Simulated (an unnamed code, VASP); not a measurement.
# One calculation of Ti6O, two programs

The input INCAR:

```
SYSTEM = Ti6O
PREC = Accurate
ENCUT = 520
EDIFF = 1E-7
ISMEAR = 0
SIGMA = 0.1
LREAL = .False.
LASPH = .True.
NELM = 150
ALGO = Normal
ISIF = 2
LWAVE = .False.
LCHARG = .False.
ISPIN = 2
MAGMOM = 1 1 1 1 1 1 0
LORBIT = 11
LMAXMIX = 4
GGA = PE
NBANDS = 52
```

Contents of KPOINTS:

```
Automatic mesh
0
Gamma
  4 4 4
  0 0 0
```

File POSCAR:

```
Ti6O
1.0
    0.0000000000      3.7167726300      3.7167726300
    3.7167726300      0.0000000000      3.7167726300
    3.7167726300      3.7167726300      0.0000000000
Ti O
6 1
Direct
    0.8031808300      0.1968191700      0.1968191700
    0.1968191700      0.8031808300      0.8031808300
    0.1968191700      0.8031808300      0.1968191700
    0.8031808300      0.1968191700      0.8031808300
    0.1968191700      0.1968191700      0.8031808300
    0.8031808300      0.8031808300      0.1968191700
    0.0000000000      0.0000000000      0.0000000000
```

Input for the unnamed code:

```yaml
crystal:
  lattice:
    - [0.0, 3.71677263, 3.71677263]
    - [3.71677263, 0.0, 3.71677263]
    - [3.71677263, 3.71677263, 0.0]
  atoms:
    - { symbol: Ti, position: [0.80318083, 0.19681917, 0.19681917], spin: 1.0 }
    - { symbol: Ti, position: [0.19681917, 0.80318083, 0.80318083], spin: 1.0 }
    - { symbol: Ti, position: [0.19681917, 0.80318083, 0.19681917], spin: 1.0 }
    - { symbol: Ti, position: [0.80318083, 0.19681917, 0.80318083], spin: 1.0 }
    - { symbol: Ti, position: [0.19681917, 0.19681917, 0.80318083], spin: 1.0 }
    - { symbol: Ti, position: [0.80318083, 0.80318083, 0.19681917], spin: 1.0 }
    - { symbol: O, position: [0.0, 0.0, 0.0] }
basis:
  ecutwfc: 420
kpoints:
  mp_grid: { grid: [4, 4, 4] }
hamiltonian:
  xc: pbe
scf:
  occupations: { method: gaussian, width: 0.1 }
  lower_state_search: "off"
output:
  forces: true
  stress: true
  eigenvalues: true
  populations: true
magnetization:
  spin_polarized: true
```

Alike in both runs: task single point; functional PBE; k mesh 4 × 4 × 4; occupations gaussian, width 0.1 eV; collinear spin.

```csv
,VASP,unnamed code
version,VASP 6.6.1,unnamed code
potentials or method,"VASP PAW PBE potentials, release 64 (Ti_sv, O), cutoff 520 eV","scalar-relativistic, plane waves, PAW"
valence electrons in the cell,78,78
```

|  | VASP | unnamed code | unnamed code less VASP |
| --- | --- | --- | --- |
| gap on the k mesh at the Fermi level (eV) | none | none | - |
| rms of the force components (eV/Å) | 22.229 | 20.955 | -1.2741 |
| net moment per atom (μB) | 0.59 | 0.63 | +0.037 |
| size of the moment on the site where the two differ most (μB) | 0.62 | 0.28 | -0.334 |

Site moments also hang on the region over which each program counts them. Atom by atom the forces differ by 1.274 eV/Å (rms over components). A gap of «none» marks a metal or a gap that the smearing closes.

The k mesh is coarse, so the values compare programs but aren't converged.

Cost of the runs:

|  | unnamed code | VASP |
| --- | --- | --- |
| wall time | 19 s | not given |
| run on | 1 thread | 1 core |
| processor | Intel Xeon at 2.5 GHz (Skylake/Cascade Lake) | Intel Xeon Platinum 8175M (Skylake/Cascade Lake) |
| launch command | `dft run input.yaml --threads 1 --pin off --max-ram 2560MiB --backend cpu --events-out ev --progress --plain --runs-dir out` | `mpirun -np 1 vasp_std > vasp.out` |

Each time is that of a single run on a shared host, so it is rough. A run may also have computed things that aren't shown. The unnamed code was a development build.
